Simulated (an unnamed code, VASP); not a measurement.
**One calculation of SnPb2O3, two programs**

```
CELL_PARAMETERS angstrom
3.90251 0.00000 0.00000
0.00000 3.90251 0.00000
0.00000 0.00000 15.39672
ATOMIC_POSITIONS crystal
Sn 0.50000 0.50000 0.07532
Sn 0.50000 0.50000 0.40866
Pb 0.50000 0.50000 0.74199
Pb 0.00000 0.00000 0.25801
Pb 0.00000 0.00000 0.59134
Pb 0.00000 0.00000 0.92468
O 0.50000 0.00000 0.00000
O 0.50000 0.00000 0.33333
O 0.50000 0.00000 0.66667
O 0.00000 0.50000 0.00000
O 0.00000 0.50000 0.33333
O 0.00000 0.50000 0.66667
```

Alike in both runs: task single point; functional PBE; k mesh 4 × 4 × 1; occupations gaussian, width 0.1 eV; no spin polarisation.

|  | VASP | unnamed code |
| --- | --- | --- |
| version | VASP 6.6.1 | unnamed code |
| potentials or method | VASP PAW PBE potentials, release 64 (Sn_d, Pb_d, O) | scalar-relativistic, plane waves, PAW |
| plane-wave cutoff (eV) | 520 | 420 |
| valence electrons in the cell | 120 | 120 |

The unnamed code gave:

| Property | Result |
| --- | --- |
| gap on the k mesh at the Fermi level (eV) | 1.09 |
| least direct gap on the mesh (eV) | 1.78 |
| pressure (GPa) | 6.0 |
| traceless stress, the component that is largest in VASP (GPa) | -0.77 |
| rms of the force components (eV/Å) | 0.588 |

Problem. What did VASP give for the same quantities?

Solution. gap on the k mesh at the Fermi level (eV): 1.10; least direct gap on the mesh (eV): 1.74; pressure (GPa): 6.1; traceless stress, the component that is largest in VASP (GPa): -0.77; rms of the force components (eV/Å): 0.601.

Atom by atom the forces differ by 0.024 eV/Å (rms over components). With one functional, cell and mesh, what is left measures potentials, basis and numerics.

Spin-orbit coupling is off throughout.

Time and hardware:

|  | VASP | unnamed code |
| --- | --- | --- |
| wall time | not given | 2.6 s |
| run on | 1 core | 1 thread |
| processor | Intel Xeon Platinum 8488C (Sapphire Rapids) | AMD EPYC 9R45 (Zen 5) |
| launch command | `mpirun -np 1 vasp_std > vasp.out` | `dft run input.yaml --threads 1 --pin off --max-ram 2560MiB --backend cpu --events-out ev --progress --plain --runs-dir out` |

Each run was timed once on a host shared with other jobs, which can slow it. A run may also have computed things that aren't shown. The unnamed code was a development build. These times show the scale of the cost.
